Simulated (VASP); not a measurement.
A run of VASP 6.6.1 is set up as follows.

The input INCAR:

```
SYSTEM = RuRh
PREC = Accurate
ENCUT = 500
EDIFF = 1E-6
ISMEAR = 0
SIGMA = 0.1
LREAL = .False.
LASPH = .True.
NELM = 120
ALGO = Normal
ISIF = 2
LWAVE = .False.
LCHARG = .False.
NBANDS = 22
GGA_COMPAT = .False.
```

File KPOINTS:

```
regular mesh
0
Gamma
  9 9 4
  0 0 0
```

POSCAR

```
RuRh
1.0
    2.7094150211      0.0000000000      0.0000000000
   -1.3547075106      2.3464222377      0.0000000000
    0.0000000000      0.0000000000      4.2983681000
Ru Rh
1 1
Direct
    0.0000000000      0.0000000000      0.5000000000
    0.6666666700      0.3333333300      0.0000000000
```

Potentials or basis: VASP PAW LDA potentials, release 64 (Ru_pv, Rh_pv).

Launch:

```console
$ cat potpaw_LDA.64/Ru_pv/POTCAR potpaw_LDA.64/Rh_pv/POTCAR > POTCAR
$ mpirun -np 1 vasp_std > vasp.out
```

(1) Predict the band gap on the k mesh.

(2) Estimate the pressure.

Answers

(1) zero (an odd number of electrons rules out a gap without spin polarisation).

(2) -10.5 GPa.

Caveat: the k points lie up to 0.37 Å⁻¹ apart, too coarse for converged energies and pressures of a metal; an empty level that is flat over the whole mesh can mark a ghost state of the potentials, or a narrow d or f band.

Run time: the LDA single point behind this (2 atoms in its input) took 13 s of wall time on one MPI rank of Intel Xeon 8481C. The machine was shared with other jobs, which can slow a run.
